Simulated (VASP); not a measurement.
# Ba2Br (R-3m) in VASP: further runs

Ba2Br is run at these levels: PBE; tasks: single point, relaxation of cell and atoms.

Program: VASP 6.6.1. These are calculated values, not measurements. Logs are shortened: lines on timing, memory, paths and dates and some standing lists are left out, and cuts for length are marked.

### 1 The cell of the first run

Symmetry: R-3m, No. 166, trigonal system. The conventional cell has a = 4.363 Å, b = 4.363 Å, c = 19.765 Å, α = 90.00°, β = 90.00°, γ = 120.00°. Within 4.4 Å of Ba (site symmetry 3m) lie 3 Br at 3.01 Å and 12 Ba at 4.15 to 4.36 Å. Br (site symmetry -3m) has 6 Ba at 3.01 Å within 4.0 Å.

### 2 Single point, PBE

The input, INCAR:

```
PREC = Accurate ; ENCUT = 520
EDIFF = 1E-7 ; ISMEAR = 0
SIGMA = 0.1 ; LREAL = F
LASPH = T ; NELM = 80
ALGO = Normal ; ISIF = 2
LWAVE = F ; LCHARG = T
GGA = PE ; LELF = T
LVHAR = T ; NBANDS = 20
```

The input, KPOINTS:

```
regular mesh
0
Gamma
  6 6 6
```

The input, POSCAR:

```
Ba2Br
1.0
    2.1813364233      1.2593951712      6.5881940123
   -2.1813364233      1.2593951712      6.5881940123
    0.0000000000     -2.5187903423      6.5881940123
Ba Br
2 1
Direct
    0.7500000000      0.7500000000      0.7500000000
    0.2500000000      0.2500000000      0.2500000000
    0.0000000000      0.0000000000      0.0000000000
```

Potentials or basis: VASP PAW PBE potentials, release 64 (Ba_sv, Br).

Started as:

```sh
> cat potpaw_PBE.64/Ba_sv/POTCAR potpaw_PBE.64/Br/POTCAR > POTCAR
> mpirun -np 1 vasp_std > vasp.out
```

OUTCAR:

```text
PREC = Accurate
   ENCUT = 520
   EDIFF = 1E-7
   ISMEAR = 0
   LREAL = F
   LASPH = T
   NELM = 80
   ISIF = 2
   GGA = PE

 ion  position               nearest neighbor table
   1  0.750  0.750  0.750-   3 3.01   3 3.01   3 3.01   2 4.15   2 4.15   2 4.15   2 4.15   2 4.15
                             2 4.15
   2  0.250  0.250  0.250-   3 3.01   3 3.01   3 3.01   1 4.15   1 4.15   1 4.15   1 4.15   1 4.15
                             1 4.15
   3  0.000  0.000  0.000-   1 3.01   2 3.01   1 3.01   1 3.01   2 3.01   2 3.01

  LATTYP: Found a trigonal (rhomboedric) cell.
 ALAT       =     7.0532691096
 COS(alpha) =     0.8087090652

  Lattice vectors:

 A1 = (   2.1813364233,   1.2593951712,   6.5881940123)
 A2 = (  -2.1813364233,   1.2593951712,   6.5881940123)
 A3 = (   0.0000000000,  -2.5187903423,   6.5881940123)

Analysis of symmetry for initial positions (statically):
=====================================================================
 Subroutine PRICEL returns:
 Original cell was already a primitive cell.

 Routine SETGRP: Setting up the symmetry group for a
 trigonal (rhombohedral) supercell.

 Subroutine GETGRP returns: Found 12 space group operations
 (whereof 12 operations were pure point group operations)
 out of a pool of 12 trial point group operations.

The static configuration has the point symmetry D_3d.

Analysis of symmetry for dynamics (positions and initial velocities):
=====================================================================
 Subroutine PRICEL returns:
 Original cell was already a primitive cell.

 Routine SETGRP: Setting up the symmetry group for a
 trigonal (rhombohedral) supercell.

 Subroutine GETGRP returns: Found 12 space group operations
 (whereof 12 operations were pure point group operations)
 out of a pool of 12 trial point group operations.

The dynamic configuration has the point symmetry D_3d.

 Subroutine INISYM returns: Found 12 space group operations
 (whereof 12 operations are pure point group operations),
 and found     1 'primitive' translations

----------------------------------------------------------------------------------------

                                     Primitive cell

  volume of cell :     108.5931

  direct lattice vectors                    reciprocal lattice vectors
     2.181336423  1.259395171  6.588194012     0.229217279  0.132338658  0.050595555
    -2.181336423  1.259395171  6.588194012    -0.229217279  0.132338658  0.050595555
     0.000000000 -2.518790342  6.588194012     0.000000000 -0.264677316  0.050595555

  length of vectors
     7.053269110  7.053269110  7.053269110     0.269469834  0.269469834  0.269469834

  position of ions in fractional coordinates (direct lattice)
     0.750000000  0.750000000  0.750000000
     0.250000000  0.250000000  0.250000000
     0.000000000  0.000000000  0.000000000

  ion indices of the primitive-cell ions
   primitive index   ion index
                 1           1
                 2           2
                 3           3

----------------------------------------------------------------------------------------

 KPOINTS: regular mesh

Automatic generation of k-mesh.
 Grid dimensions read from file:
 generate k-points for:    6    6    6

 Generating k-lattice:

  Cartesian coordinates                     Fractional coordinates (reciprocal lattice)
     0.038202880  0.022056443  0.008432593     0.166666667  0.000000000 -0.000000000
    -0.038202880  0.022056443  0.008432593     0.000000000  0.166666667 -0.000000000
     0.000000000 -0.044112886  0.008432593    -0.000000000 -0.000000000  0.166666667

  Length of vectors
     0.044911639  0.044911639  0.044911639

  Shift w.r.t. Gamma in fractional coordinates (k-lattice)
     0.000000000  0.000000000  0.000000000

 Subroutine IBZKPT returns following result:
 ===========================================

 Found     32 irreducible k-points:

 Following reciprocal coordinates:
            Coordinates               Weight
  0.000000  0.000000  0.000000      1.000000
  0.166667  0.000000 -0.000000      6.000000
  0.333333  0.000000  0.000000      6.000000
  0.500000  0.000000 -0.000000      3.000000
  0.166667  0.166667 -0.000000      6.000000
  0.333333  0.166667 -0.000000     12.000000
[... 16 lines left out ...]
  0.500000  0.500000  0.166667      6.000000
 -0.333333  0.500000  0.166667     12.000000
 [... further k-points ...]
   k-points           NKPTS =     32   k-points in BZ     NKDIM =     32   number of bands    NBANDS=     20
   number of dos      NEDOS =    301   number of ions     NIONS =      3
   total plane-waves  NPLWV = 157464
   dimension x,y,z NGX =    54 NGY =   54 NGZ =   54
   dimension x,y,z NGXF=   108 NGYF=  108 NGZF=  108
   ions per type =               2   1
   NGX,Y,Z   is equivalent  to a cutoff of  12.73, 12.73, 12.73 a.u.
   NGXF,Y,Z  is equivalent  to a cutoff of  25.46, 25.46, 25.46 a.u.
 SYSTEM =  unknown system
   PREC   = accura    normal or accurate (medium, high low for compatibility)
   ISTART =      0    job   : 0-new  1-cont  2-samecut
   ICHARG =      2    charge: 1-file 2-atom 10-const
   ISPIN  =      1    spin polarized calculation?
   LNONCOLLINEAR =      F non collinear calculations
   LSORBIT =      F    spin-orbit coupling
   LASPH  =      T    aspherical Exc in radial PAW
   ENCUT  =  520.0 eV  38.22 Ry    6.18 a.u.  13.11 13.11 13.11*2*pi/ulx,y,z
   NELM   =     80;   NELMIN=  2; NELMDL= -5     # of ELM steps
   EDIFF  = 0.1E-06   stopping-criterion for ELM
   LREAL  =      F    real-space projection
   EDIFFG = 0.1E-05   stopping-criterion for IOM
   NSW    =      0    number of steps for IOM
   IBRION =     -1    ionic relax: 0-MD 1-quasi-New 2-CG
   NFREE  =      0    steps in history (QN), initial steepest desc. (CG)
   ISIF   =      2    stress and relaxation
   ISYM   =      2    0-nonsym 1-usesym 2-fastsym
   POTIM  = 0.5000    time-step for ionic-motion
   TEBEG  =    0.0;   TEEND  =   0.0 temperature during run
   PSTRESS=    0.0 pullay stress
   NELECT =      27.0000    total number of electrons
   NUPDOWN=      -1.0000    fix difference up-down
   EMIN   =  10.00;   EMAX   =-10.00  energy-range for DOS
   EFERMI =   0.00;   METHOD = LEGACY
   ISMEAR =     0;   SIGMA  =   0.10  broadening in eV -4-tet -1-fermi 0-gaus
   EFERMI_NEDOS =   21; number of points for ismear=-14 and -15
   IALGO  =     38    algorithm
   IMIX   =      4    mixing-type and parameters
     AMIX     =   0.40;   BMIX     =  1.00
     AMIX_MAG =   1.60;   BMIX_MAG =  1.00
  volume/ion in A,a.u.               =      36.20       244.27
  Fermi-wavevector in a.u.,A,eV,Ry     =   1.029426  1.945334 14.418349  1.059719
  Thomas-Fermi vector in A             =   2.163473
   LORBIT       =      0    0 simple, 1 ext, 2 COOP (PROOUT), +10 PAW based schemes
   GGA     = PE    functional components
   LHFCALC =     F    Hartree Fock is set to
   AEXX    =    0.0000 exact exchange contribution
   IVDW    =     0    specifies the selected vdW correction
   LEPSILON=     F    determine dielectric tensor
   LRPA    =     F    only Hartree local field effects (RPA)
 non-spin polarized calculation
 Gauss-broadening in eV      SIGMA  =   0.10
  energy-cutoff  :      520.00
  volume of cell :      108.59
 maximum number of plane-waves:      2946
 NGX is ok and might be reduce to    54

 number of electron      27.0000000 magnetization

 Free energy of the ion-electron system (eV)
  ---------------------------------------------------
  ext. energy  EPLUGINS =         0.00000000
  ---------------------------------------------------
  free energy    TOTEN  =        -7.27474526 eV

  energy without entropy =       -7.24083594  energy(sigma->0) =       -7.25779060

 E-fermi :   4.0207     XC(G=0):  -8.8597

 val. band max:        3.9997922095   @ k =  -0.3333   0.1667   0.0000
 cond. band min:       4.0243384612   @ k =  -0.1667   0.1667   0.1667
 fundamental gap:      0.0245462518
 Fermi energy:         4.0207471417

 k-point     1 :       0.0000    0.0000    0.0000
  band No.  band energies     occupation
      1     -24.5420      2.00000
      2     -24.4015      2.00000
      3     -14.0816      2.00000
      4      -9.7139      2.00000
      5      -9.6327      2.00000
      6      -9.6327      2.00000
[... 12 lines left out ...]
     19       6.6037      0.00000
     20       7.1190      0.00000

 k-point     2 :       0.1667    0.0000   -0.0000
  band No.  band energies     occupation
      1     -24.5185      2.00000
      2     -24.3978      2.00000
      3     -14.0991      2.00000
      4     -10.0097      2.00000
      5      -9.7805      2.00000
      6      -9.6870      2.00000
[... 12 lines left out ...]
     19       6.6979      0.00000
     20       7.2352      0.00000

 k-point     3 :       0.3333    0.0000    0.0000
  band No.  band energies     occupation
      1     -24.4651      2.00000
      2     -24.3965      2.00000
      3     -14.1475      2.00000
      4     -10.1655      2.00000
      5     -10.0134      2.00000
      6      -9.7849      2.00000
[... 12 lines left out ...]
     19       7.4597      0.00000
     20       7.8640      0.00000

 k-point     4 :       0.5000    0.0000   -0.0000
  band No.  band energies     occupation
      1     -24.4197      2.00000
      2     -24.4142      2.00000
      3     -14.1783      2.00000
      4     -10.2331      2.00000
      5      -9.9540      2.00000
      6      -9.8307      2.00000
[... 12 lines left out ...]
     19       7.2854      0.00000
     20       8.0895      0.00000

 k-point     5 :       0.1667    0.1667   -0.0000
  band No.  band energies     occupation
      1     -24.5163      2.00000
      2     -24.4001      2.00000
      3     -14.0987      2.00000
      4     -10.0391      2.00000
      5      -9.7508      2.00000
      6      -9.7238      2.00000
[... 12 lines left out ...]
     19       6.3320      0.00000
     20       7.0553      0.00000

 k-point     6 :       0.3333    0.1667   -0.0000
  band No.  band energies     occupation
      1     -24.4774      2.00000
      2     -24.3980      2.00000
      3     -14.1344      2.00000
      4     -10.1525      2.00000
      5      -9.9837      2.00000
      6      -9.7562      2.00000
[... 12 lines left out ...]
     19       7.3807      0.00000
     20       7.4244      0.00000

 k-point     7 :       0.5000    0.1667   -0.0000
  band No.  band energies     occupation
      1     -24.4288      2.00000
      2     -24.4051      2.00000
      3     -14.1764      2.00000
      4     -10.1841      2.00000
      5     -10.0805      2.00000
      6      -9.9138      2.00000
[... 12 lines left out ...]
     19       7.6557      0.00000
     20       8.3066      0.00000
[... 277 lines left out ...]
 k-point    20 :       0.5000    0.3333    0.1667
  band No.  band energies     occupation
      1     -24.4624      2.00000
      2     -24.4132      2.00000
      3     -14.1390      2.00000
      4     -10.1342      2.00000
      5      -9.9316      2.00000
      6      -9.7127      2.00000
[... 12 lines left out ...]
     19       7.4863      0.00000
     20       7.5971      0.00000

 k-point    21 :      -0.3333    0.3333    0.1667
  band No.  band energies     occupation
      1     -24.4212      2.00000
      2     -24.4127      2.00000
      3     -14.1818      2.00000
      4     -10.2651      2.00000
      5     -10.0156      2.00000
      6      -9.8609      2.00000
[... 12 lines left out ...]
     19       7.7384      0.00000
     20       8.2406      0.00000

 k-point    22 :      -0.1667    0.3333    0.1667
  band No.  band energies     occupation
      1     -24.4382      2.00000
      2     -24.3955      2.00000
      3     -14.1768      2.00000
      4     -10.2973      2.00000
      5     -10.0324      2.00000
      6      -9.9358      2.00000
[... 12 lines left out ...]
     19       7.4748      0.00000
     20       8.4864      0.00000

 k-point    23 :       0.5000    0.5000    0.1667
  band No.  band energies     occupation
      1     -24.4506      2.00000
      2     -24.4111      2.00000
      3     -14.1580      2.00000
      4     -10.2796      2.00000
      5      -9.8733      2.00000
      6      -9.7508      2.00000
[... 12 lines left out ...]
     19       7.0940      0.00000
     20       8.1332      0.00000

 k-point    24 :      -0.3333    0.5000    0.1667
  band No.  band energies     occupation
      1     -24.4275      2.00000
      2     -24.4062      2.00000
      3     -14.1847      2.00000
      4     -10.3201      2.00000
      5     -10.0466      2.00000
      6      -9.7848      2.00000
[... 12 lines left out ...]
     19       7.7994      0.00000
     20       8.5515      0.00000

 [... further k-points ...]

------------------------ aborting loop because EDIFF is reached ----------------------------------------

  FORCE on cell =-STRESS in cart. coord.  units (eV):
  Direction    XX          YY          ZZ          XY          YZ          ZX
  --------------------------------------------------------------------------------------
  -------------------------------------------------------------------------------------
  Total        6.5626839      6.5626839      7.8265001      0.0000000      0.0000000      0.0000000
  in kB       96.8255032     96.8255032    115.4717834      0.0000000      0.0000000      0.0000000
  external PRESSURE =     103.0409299 kB  Pullay stress =       0.0000000 kB

 VOLUME and BASIS-vectors are now :
 -----------------------------------------------------------------------------
  energy-cutoff  :      520.00
  volume of cell :      108.59
      direct lattice vectors                 reciprocal lattice vectors
     2.181336423  1.259395171  6.588194012     0.229217279  0.132338658  0.050595555
    -2.181336423  1.259395171  6.588194012    -0.229217279  0.132338658  0.050595555
     0.000000000 -2.518790342  6.588194012     0.000000000 -0.264677316  0.050595555

 POSITION                                       TOTAL-FORCE (eV/Angst)
 -----------------------------------------------------------------------------------
      0.00000      0.00000     14.82344         0.000000      0.000000      1.160521
      0.00000      0.00000      4.94115         0.000000     -0.000000     -1.160521
      0.00000      0.00000      0.00000         0.000000      0.000000      0.000000
 -----------------------------------------------------------------------------------
    total drift:                                0.000000      0.000000      0.000000

  FREE ENERGIE OF THE ION-ELECTRON SYSTEM (eV)
  ---------------------------------------------------
  free  energy   TOTEN  =        -7.2747452596 eV

  energy  without entropy=       -7.2408359403  energy(sigma->0) =       -7.25779060
```

Wall time 1.7 min (1 thread of Intel Xeon 6975P-C (Granite Rapids), shared host); peak memory 0.41 GiB.

What came out:

```yaml
Free_energy: -7.2747 eV
Pressure: 10.3 GPa
Largest_force: 1.161 eV/Å
Band_gap_on_the_k_mesh: zero (an odd number of electrons rules out a gap without spin polarisation)
```

Forces on the atoms (eV/Å):
```
Ba   0.000  0.000  1.161
Ba   0.000  0.000 -1.161
Br   0.000  0.000  0.000
```

Stress tensor (GPa, compression positive):
```
 9.68  0.00  0.00
 0.00  9.68  0.00
 0.00  0.00 11.55
```

Levels at points of the mesh, in eV from the Fermi level:
| k point | band 9 | band 10 | band 11 | band 12 | band 13 | band 14 | band 15 | band 16 | band 17 | band 18 |
| --- | --- | --- | --- | --- | --- | --- | --- | --- | --- | --- |
| (0.00, 0.00, 0.00) | -13.46 | -6.27 | -5.93 | -5.93 | -1.62 | 0.82 | 0.82 | 1.01 | 1.52 | 2.58 |
| (0.50, 0.00, 0.00) | -13.35 | -6.00 | -5.70 | -5.60 | -0.57 | 0.17 | 0.91 | 1.33 | 2.35 | 3.26 |
| (0.50, 0.50, 0.00) | -13.48 | -6.15 | -5.76 | -5.57 | -1.09 | -0.04 | 0.71 | 2.49 | 2.63 | 3.47 |
| (0.50, 0.50, 0.50) | -13.31 | -6.35 | -5.92 | -5.92 | -0.29 | -0.13 | 1.18 | 1.18 | 1.30 | 1.80 |

Caveat: the cell stands under pressure; spin-orbit coupling is left out, which moves the levels of the heavy elements; forces of over 1 eV/Å act on the atoms, so gaps and moduli don't describe the material at rest.

### 3 Single point, PBE

This run uses another cell than the first one, of 48.58 Å³/atom.

The input, INCAR:

```
  ALGO = Normal
  EDIFF = 1E-6
  ENCUT = 520
  GGA = PE
  ISIF = 2
  ISMEAR = 0
  LASPH = True
  LCHARG = False
  LREAL = False
  LWAVE = False
  NBANDS = 20
  NELM = 60
  PREC = Accurate
  SIGMA = 0.1
```

The input, KPOINTS:

```
k-points
0
Gamma
  6 6 6
```

The input, POSCAR:

```
Ba2Br
1.0
    2.2432773618      1.2951567887      8.3608399461
   -2.2432773618      1.2951567887      8.3608399461
    0.0000000000     -2.5903135774      8.3608399461
Ba Br
2 1
Direct
    0.7586441411      0.7586441411      0.7586441411
    0.2413558589      0.2413558589      0.2413558589
    0.0000000000      0.0000000000      0.0000000000
```

Potentials or basis: VASP PAW PBE potentials, release 64 (Ba_sv, Br).

Started as:

```sh
> cat potpaw_PBE.64/Ba_sv/POTCAR potpaw_PBE.64/Br/POTCAR > POTCAR
> mpirun -np 1 vasp_std > vasp.out
```

It took 3.1 min on 1 thread of Intel Xeon 6975P-C (Granite Rapids), shared host; peak memory 0.68 GiB.

Results (log left out):

* Free energy: -8.4705 eV
* Pressure: 0.2 GPa
* Largest force: 0.043 eV/Å
* Band gap on the k mesh: zero (an odd number of electrons rules out a gap without spin polarisation)

Forces in eV/Å, atoms in the order of the input:
```
Ba   0.000  0.000  0.043
Ba   0.000  0.000 -0.043
Br   0.000  0.000  0.000
```

Stress tensor (GPa, compression positive):
```
0.11 0.00 0.00
0.00 0.11 0.00
0.00 0.00 0.28
```

Levels at points of the mesh, in eV from the Fermi level:
```
           k point  band 12  band 13  band 14  band 15  band 16  band 17
(0.00, 0.00, 0.00)    -4.89    -2.12    -0.22     0.69     1.46     1.46
(0.50, 0.00, 0.00)    -5.08    -0.63     0.00     0.23     0.81     1.71
(0.50, 0.50, 0.00)    -5.08    -0.56    -0.16    -0.03     1.44     1.88
(0.50, 0.50, 0.50)    -4.89    -1.34    -1.08     0.75     1.23     1.38
```

Caveat: spin-orbit coupling is left out, which moves the levels of the heavy elements.

[end of part 1 of 2]

The gap in the log of VASP goes by the Fermi energy; the results here count the filled bands.